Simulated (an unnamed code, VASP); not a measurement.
## Two plane-wave programs on Cd

The input INCAR:

```
PREC = Accurate
ENCUT = 600
EDIFF = 1E-6
ISMEAR = -1
SIGMA = 0.1
LREAL = False
LASPH = True
NELM = 80
ALGO = Normal
ISIF = 3
LWAVE = False
LCHARG = False
GGA = PE
IBRION = 2
NSW = 80
EDIFFG = -0.01
```

File KPOINTS:

```
regular mesh
0
Gamma
  9 9 9
```

Contents of POSCAR:

```
Cd
1.0
    0.0000000000      3.0772608027      3.0772608027
    3.0772608027      0.0000000000      3.0772608027
    3.0772608027      3.0772608027      0.0000000000
Cd
2
Direct
    0.1250000000      0.1250000000      0.1250000000
    0.8750000000      0.8750000000      0.8750000000
```

Input for the unnamed code:

```yaml
crystal:
  lattice:
    - [0.0, 3.0772608027, 3.0772608027]
    - [3.0772608027, 0.0, 3.0772608027]
    - [3.0772608027, 3.0772608027, 0.0]
  atoms:
    - { symbol: Cd, position: [0.125, 0.125, 0.125] }
    - { symbol: Cd, position: [0.875, 0.875, 0.875] }
hamiltonian:
  xc: pbe
  pseudopotentials:
    kind: paw
    paw:
      Cd: "pseudopotentials/Cd.paw"
basis:
  ecutwfc: 420
  fft_grid_basis: typed
kpoints:
  mp_grid: { grid: [9, 9, 9], shift: [0, 0, 0] }
magnetization:
  spin_polarized: false
scf:
  occupations: { method: fermi_dirac, width: 0.1 }
relax:
  max_steps: 60
  f_tol: 0.01
  cell: {}
```

Alike in both runs: task relaxation of cell and atoms; functional PBE; k mesh 9 × 9 × 9; occupations fermi-dirac, width 0.1 eV; no spin polarisation.

|  | VASP | unnamed code |
| --- | --- | --- |
| version | VASP 6.6.1 | unnamed code |
| potentials or method | VASP PAW PBE potentials, release 64 (Cd), cutoff 600 eV | plane waves (420 eV) with PAW, scalar-relativistic |
| valence electrons in the cell | 24 | 40 |

|  | VASP | unnamed code | unnamed code less VASP |
| --- | --- | --- | --- |
| relaxed volume (Å³/atom) | 37.73 | 37.27 | -0.461 |
| relaxed cell length with the largest relative difference (Å) | 4.743 | 4.724 | -0.0194 |

VASP's potentials hold 24 valence electrons a cell and the unnamed code's 40, so a difference there can come from the potentials and not from the codes.

Noted on VASP's run: the volume moved by over 15 %.
